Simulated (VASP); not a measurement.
# SrTaO2 (R-3m) in VASP: further runs

The runs below take SrTaO2 through single point, with PBE.

All numbers are computed with VASP 6.6.1; they aren't measurements. Logs are shortened: lines on timing, memory, paths and dates and some standing lists are left out, and cuts for length are marked.

## 1. The cell of the first run

It takes space group R-3m (No. 166, trigonal). The conventional cell has a = 3.375 Å, b = 3.375 Å, c = 16.504 Å, α = 90.00°, β = 90.00°, γ = 120.00°. Within 3.4 Å of Sr (site symmetry -3m) lie 6 O at 2.56 Å and 6 Ta at 3.37 Å and 6 Sr at 3.38 Å. Within 3.0 Å of Ta (site symmetry -3m) lie 6 O at 2.23 Å. Within 3.0 Å of O (site symmetry 3m) lie 3 Ta at 2.23 Å and 3 Sr at 2.56 Å and 3 O at 2.92 Å.

The cell was generated, and may not be a known phase.

## 2. Single point, PBE

File INCAR:

```
SYSTEM = SrTaO2
  PREC = Accurate
  ENCUT = 600
  EDIFF = 1E-6
  ISMEAR = 0
  SIGMA = 0.2
  LREAL = .False.
  LASPH = .True.
  NELM = 120
  ALGO = Normal
  ISIF = 2
  LWAVE = .False.
  LCHARG = .False.
  GGA = PE
  NBANDS = 24
  GGA_COMPAT = .False.
```

File KPOINTS:

```
regular mesh
0
Gamma
  7 7 7
  0 0 0
```

File POSCAR:

```
SrTaO2
1.0
    1.6876902488      0.9743884179      5.5014324734
   -1.6876902488      0.9743884179      5.5014324734
    0.0000000000     -1.9487768405      5.5014324725
Sr Ta O
1 1 2
Direct
    0.5000000000      0.5000000000      0.5000000000
    0.0000000000      0.0000000000      0.0000000000
    0.2674789556      0.2674789556      0.2674789556
    0.7325210444      0.7325210444      0.7325210444
```

Potentials or basis: VASP PAW PBE potentials, release 64 (Sr_sv, Ta_pv, O).

Command:

```bash
cat potpaw_PBE.64/Sr_sv/POTCAR potpaw_PBE.64/Ta_pv/POTCAR potpaw_PBE.64/O/POTCAR > POTCAR
mpirun -np 1 vasp_std > vasp.out
```

OUTCAR:

```text
SYSTEM = SrTaO2
   PREC = Accurate
   ENCUT = 600
   EDIFF = 1E-6
   ISMEAR = 0
   LREAL = .False.
   LASPH = .True.
   NELM = 120
   ISIF = 2
   GGA = PE

 ion  position               nearest neighbor table
   1  0.500  0.500  0.500-   3 2.56   4 2.56   3 2.56   3 2.56   4 2.56   4 2.56   2 3.37   2 3.37
                             2 3.37   2 3.37   2 3.37   2 3.37
   2  0.000  0.000  0.000-   4 2.23   3 2.23   4 2.23   4 2.23   3 2.23   3 2.23   1 3.37   1 3.37
                             1 3.37   1 3.37   1 3.37   1 3.37
   3  0.267  0.267  0.267-   2 2.23   2 2.23   2 2.23   1 2.56   1 2.56   1 2.56
   4  0.733  0.733  0.733-   2 2.23   2 2.23   2 2.23   1 2.56   1 2.56   1 2.56

  LATTYP: Found a trigonal (rhomboedric) cell.
 ALAT       =     5.8363936146
 COS(alpha) =     0.8327653250

  Lattice vectors:

 A1 = (   1.6876902488,   0.9743884179,   5.5014324734)
 A2 = (  -1.6876902488,   0.9743884179,   5.5014324734)
 A3 = (   0.0000000000,  -1.9487768405,   5.5014324725)

Analysis of symmetry for initial positions (statically):
=====================================================================
 Subroutine PRICEL returns:
 Original cell was already a primitive cell.

 Routine SETGRP: Setting up the symmetry group for a
 trigonal (rhombohedral) supercell.

 Subroutine GETGRP returns: Found 12 space group operations
 (whereof 12 operations were pure point group operations)
 out of a pool of 12 trial point group operations.

The static configuration has the point symmetry D_3d.

Analysis of symmetry for dynamics (positions and initial velocities):
=====================================================================
 Subroutine PRICEL returns:
 Original cell was already a primitive cell.

 Routine SETGRP: Setting up the symmetry group for a
 trigonal (rhombohedral) supercell.

 Subroutine GETGRP returns: Found 12 space group operations
 (whereof 12 operations were pure point group operations)
 out of a pool of 12 trial point group operations.

The dynamic configuration has the point symmetry D_3d.

 Subroutine INISYM returns: Found 12 space group operations
 (whereof 12 operations are pure point group operations),
 and found     1 'primitive' translations

----------------------------------------------------------------------------------------

                                     Primitive cell

  volume of cell :      54.2815

  direct lattice vectors                    reciprocal lattice vectors
     1.687690249  0.974388418  5.501432473     0.296262896  0.171047463  0.060590280
    -1.687690249  0.974388418  5.501432473    -0.296262896  0.171047463  0.060590280
     0.000000000 -1.948776841  5.501432473     0.000000000 -0.342094925  0.060590280

  length of vectors
     5.836393615  5.836393615  5.836393615     0.347419228  0.347419228  0.347419228

  position of ions in fractional coordinates (direct lattice)
     0.500000000  0.500000000  0.500000000
     0.000000000  0.000000000  0.000000000
     0.267478956  0.267478956  0.267478956
     0.732521044  0.732521044  0.732521044

  ion indices of the primitive-cell ions
   primitive index   ion index
                 1           1
                 2           2
                 3           3
                 4           4

----------------------------------------------------------------------------------------

 KPOINTS: regular mesh

Automatic generation of k-mesh.
 Grid dimensions read from file:
 generate k-points for:    7    7    7

 Generating k-lattice:

  Cartesian coordinates                     Fractional coordinates (reciprocal lattice)
     0.042323271  0.024435352  0.008655754     0.142857143  0.000000000  0.000000000
    -0.042323271  0.024435352  0.008655754     0.000000000  0.142857143  0.000000000
     0.000000000 -0.048870704  0.008655754     0.000000000  0.000000000  0.142857143

  Length of vectors
     0.049631318  0.049631318  0.049631318

  Shift w.r.t. Gamma in fractional coordinates (k-lattice)
     0.000000000  0.000000000  0.000000000

 Subroutine IBZKPT returns following result:
 ===========================================

 Found     44 irreducible k-points:

 Following reciprocal coordinates:
            Coordinates               Weight
  0.000000  0.000000  0.000000      1.000000
  0.142857  0.000000 -0.000000      6.000000
  0.285714  0.000000 -0.000000      6.000000
  0.428571 -0.000000  0.000000      6.000000
  0.142857  0.142857 -0.000000      6.000000
  0.285714  0.142857 -0.000000     12.000000
[... 16 lines left out ...]
  0.285714  0.285714  0.142857      6.000000
  0.428571  0.285714  0.142857     12.000000
 [... further k-points ...]
   k-points           NKPTS =     44   k-points in BZ     NKDIM =     44   number of bands    NBANDS=     24
   number of dos      NEDOS =    301   number of ions     NIONS =      4
   total plane-waves  NPLWV = 110592
   dimension x,y,z NGX =    48 NGY =   48 NGZ =   48
   dimension x,y,z NGXF=    96 NGYF=   96 NGZF=   96
   ions per type =               1   1   2
   NGX,Y,Z   is equivalent  to a cutoff of  13.67, 13.67, 13.67 a.u.
   NGXF,Y,Z  is equivalent  to a cutoff of  27.34, 27.34, 27.34 a.u.
 SYSTEM =  SrTaO2
   PREC   = accura    normal or accurate (medium, high low for compatibility)
   ISTART =      0    job   : 0-new  1-cont  2-samecut
   ICHARG =      2    charge: 1-file 2-atom 10-const
   ISPIN  =      1    spin polarized calculation?
   LNONCOLLINEAR =      F non collinear calculations
   LSORBIT =      F    spin-orbit coupling
   LASPH  =      T    aspherical Exc in radial PAW
   ENCUT  =  600.0 eV  44.10 Ry    6.64 a.u.  11.66 11.66 11.66*2*pi/ulx,y,z
   NELM   =    120;   NELMIN=  2; NELMDL= -5     # of ELM steps
   EDIFF  = 0.1E-05   stopping-criterion for ELM
   LREAL  =      F    real-space projection
   EDIFFG = 0.1E-04   stopping-criterion for IOM
   NSW    =      0    number of steps for IOM
   IBRION =     -1    ionic relax: 0-MD 1-quasi-New 2-CG
   NFREE  =      0    steps in history (QN), initial steepest desc. (CG)
   ISIF   =      2    stress and relaxation
   ISYM   =      2    0-nonsym 1-usesym 2-fastsym
   POTIM  = 0.5000    time-step for ionic-motion
   TEBEG  =    0.0;   TEEND  =   0.0 temperature during run
   PSTRESS=    0.0 pullay stress
   NELECT =      33.0000    total number of electrons
   NUPDOWN=      -1.0000    fix difference up-down
   EMIN   =  10.00;   EMAX   =-10.00  energy-range for DOS
   EFERMI =   0.00;   METHOD = LEGACY
   ISMEAR =     0;   SIGMA  =   0.20  broadening in eV -4-tet -1-fermi 0-gaus
   EFERMI_NEDOS =   21; number of points for ismear=-14 and -15
   IALGO  =     38    algorithm
   IMIX   =      4    mixing-type and parameters
     AMIX     =   0.40;   BMIX     =  1.00
     AMIX_MAG =   1.60;   BMIX_MAG =  1.00
  volume/ion in A,a.u.               =      13.57        91.58
  Fermi-wavevector in a.u.,A,eV,Ry     =   1.386848  2.620763 26.168728  1.923347
  Thomas-Fermi vector in A             =   2.511125
   LORBIT       =      0    0 simple, 1 ext, 2 COOP (PROOUT), +10 PAW based schemes
   GGA     = PE    functional components
   LHFCALC =     F    Hartree Fock is set to
   AEXX    =    0.0000 exact exchange contribution
   IVDW    =     0    specifies the selected vdW correction
   LEPSILON=     F    determine dielectric tensor
   LRPA    =     F    only Hartree local field effects (RPA)
 non-spin polarized calculation
 Gauss-broadening in eV      SIGMA  =   0.20
  energy-cutoff  :      600.00
  volume of cell :       54.28
 maximum number of plane-waves:      1825
   NGX = 23   NGY = 23   NGZ = 23

 number of electron      32.9999998 magnetization

 Free energy of the ion-electron system (eV)
  ---------------------------------------------------
  ext. energy  EPLUGINS =         0.00000000
  ---------------------------------------------------
  free energy    TOTEN  =       -30.50373202 eV

  energy without entropy =      -30.45357506  energy(sigma->0) =      -30.47865354

 E-fermi :   7.0971     XC(G=0): -11.6327

 val. band max:        7.0452262536   @ k =  -0.2857   0.4286   0.1429
 cond. band min:       7.0976898417   @ k =   0.2857   0.1429   0.1429
 fundamental gap:      0.0524635881
 Fermi energy:         7.0971294098

 k-point     1 :       0.0000    0.0000    0.0000
  band No.  band energies     occupation
      1     -28.9483      2.00000
      2     -28.9483      2.00000
      3     -28.9278      2.00000
      4     -28.7995      2.00000
      5     -14.2365      2.00000
      6     -13.8323      2.00000
[... 16 lines left out ...]
     23      11.0866      0.00000
     24      11.3215      0.00000

 k-point     2 :       0.1429    0.0000   -0.0000
  band No.  band energies     occupation
      1     -29.0229      2.00000
      2     -28.9609      2.00000
      3     -28.8837      2.00000
      4     -28.7797      2.00000
      5     -14.1507      2.00000
      6     -13.8010      2.00000
[... 16 lines left out ...]
     23      10.7689      0.00000
     24      11.5384      0.00000

 k-point     3 :       0.2857    0.0000   -0.0000
  band No.  band energies     occupation
      1     -29.1585      2.00000
      2     -28.9889      2.00000
      3     -28.8206      2.00000
      4     -28.7268      2.00000
      5     -14.0205      2.00000
      6     -13.7254      2.00000
[... 16 lines left out ...]
     23      10.9107      0.00000
     24      12.6145      0.00000
[... 514 lines left out ...]
 k-point    23 :       0.2857    0.2857    0.1429
  band No.  band energies     occupation
      1     -29.0203      2.00000
      2     -28.9609      2.00000
      3     -28.9471      2.00000
      4     -28.7165      2.00000
      5     -14.4045      2.00000
      6     -13.5110      2.00000
[... 16 lines left out ...]
     23      10.7673      0.00000
     24      11.5788      0.00000

 k-point    24 :       0.4286    0.2857    0.1429
  band No.  band energies     occupation
      1     -29.1054      2.00000
      2     -28.9908      2.00000
      3     -28.8975      2.00000
      4     -28.6874      2.00000
      5     -14.1557      2.00000
      6     -13.6445      2.00000
[... 16 lines left out ...]
     23      10.7299      0.00000
     24      12.2941      0.00000

 [... further k-points ...]

------------------------ aborting loop because EDIFF is reached ----------------------------------------

  FORCE on cell =-STRESS in cart. coord.  units (eV):
  Direction    XX          YY          ZZ          XY          YZ          ZX
  --------------------------------------------------------------------------------------
  -------------------------------------------------------------------------------------
  Total        0.1146753      0.1146753      0.0845905      0.0000000      0.0000000      0.0000000
  in kB        3.3847659      3.3847659      2.4967796      0.0000000      0.0000000      0.0000000
  external PRESSURE =       3.0887705 kB  Pullay stress =       0.0000000 kB

 VOLUME and BASIS-vectors are now :
 -----------------------------------------------------------------------------
  energy-cutoff  :      600.00
  volume of cell :       54.28
      direct lattice vectors                 reciprocal lattice vectors
     1.687690249  0.974388418  5.501432473     0.296262896  0.171047463  0.060590280
    -1.687690249  0.974388418  5.501432473    -0.296262896  0.171047463  0.060590280
     0.000000000 -1.948776841  5.501432473     0.000000000 -0.342094925  0.060590280

 POSITION                                       TOTAL-FORCE (eV/Angst)
 -----------------------------------------------------------------------------------
      0.00000     -0.00000      8.25215         0.000000      0.000000      0.000000
      0.00000      0.00000      0.00000         0.000000      0.000000      0.000000
      0.00000     -0.00000      4.41455         0.000000     -0.000000      0.014497
      0.00000     -0.00000     12.08975         0.000000      0.000000     -0.014497
 -----------------------------------------------------------------------------------
    total drift:                                0.000000      0.000000     -0.000000

  FREE ENERGIE OF THE ION-ELECTRON SYSTEM (eV)
  ---------------------------------------------------
  free  energy   TOTEN  =       -30.5037320204 eV

  energy  without entropy=      -30.4535750586  energy(sigma->0) =      -30.47865354
```

It took 2.8 min on 1 thread of Intel Xeon 8481C, shared host; peak memory 0.37 GiB.

What came out:

```
Free energy            : -30.5037 eV
Pressure               : 0.3 GPa
Largest force          : 0.014 eV/Å
Band gap on the k mesh : zero (an odd number of electrons rules out a gap without spin polarisation)
```

Forces in eV/Å, atoms in the order of the input:
```
Sr   0.000  0.000  0.000
Ta   0.000  0.000  0.000
O    0.000  0.000  0.014
O    0.000  0.000 -0.014
```

Stress tensor (GPa, compression positive):
```
0.34 0.00 0.00
0.00 0.34 0.00
0.00 0.00 0.25
```

Caveat: spin-orbit coupling is left out, which moves the levels of the heavy elements; an odd number of electrons without spin polarisation forces a metal; a magnetic or distorted state may lie lower.

## 3. Single point, PBE

This run uses another cell than the first one, of 13.54 Å³/atom.

File INCAR:

```
SYSTEM = SrTaO2
PREC = Accurate
ENCUT = 600
EDIFF = 1E-6
ISMEAR = 0
SIGMA = 0.2
LREAL = .FALSE.
LASPH = .TRUE.
NELM = 120
ALGO = Normal
ISIF = 2
LWAVE = .FALSE.
LCHARG = .FALSE.
GGA = PE
NBANDS = 24
GGA_COMPAT = .FALSE.
```

File KPOINTS:

```
regular mesh
0
G
  7 7 7
  0 0 0
```

File POSCAR:

```
SrTaO2
1.0
    1.6874435249      0.9742459733      5.4912051861
   -1.6874435249      0.9742459733      5.4912051861
    0.0000000000     -1.9484919467      5.4912051861
Sr Ta O
1 1 2
Direct
    0.0000000000      0.0000000000      0.0000000000
    0.5000000000      0.5000000000      0.5000000000
    0.2325798028      0.2325798028      0.2325798028
    0.7674201972      0.7674201972      0.7674201972
```

Potentials or basis: VASP PAW PBE potentials, release 64 (Sr_sv, Ta_pv, O).

Command:

```bash
cat potpaw_PBE.64/Sr_sv/POTCAR potpaw_PBE.64/Ta_pv/POTCAR potpaw_PBE.64/O/POTCAR > POTCAR
mpirun -np 1 vasp_std > vasp.out
```

Run time: 2.4 min. Hardware: 1 thread of Intel Xeon 8481C, shared host; peak memory 0.37 GiB.

The run converged. Its results:

```yaml
Free_energy: -30.5032 eV
Pressure: 0.6 GPa
Largest_force: 0.014 eV/Å
Band_gap_on_the_k_mesh: zero (an odd number of electrons rules out a gap without spin polarisation)
```

Forces in eV/Å, atoms in the order of the input:
```
Sr   0.000  0.000  0.000
Ta   0.000  0.000  0.000
O    0.000  0.000 -0.014
O    0.000  0.000  0.014
```

Stress tensor (GPa, compression positive):
```
0.55 0.00 0.00
0.00 0.55 0.00
0.00 0.00 0.72
```

Levels at points of the mesh, in eV from the Fermi level:
```
           k point  band 12  band 13  band 14  band 15  band 16  band 17  band 18  band 19  band 20  band 21
(0.00, 0.00, 0.00)    -7.67    -5.29    -5.29    -5.11    -1.14    -0.58    -0.58     0.62     2.03     2.83
```

Caveat: spin-orbit coupling is left out, which moves the levels of the heavy elements; an odd number of electrons without spin polarisation forces a metal; a magnetic or distorted state may lie lower.

The gap in the log of VASP goes by the Fermi energy; the results here count the filled bands.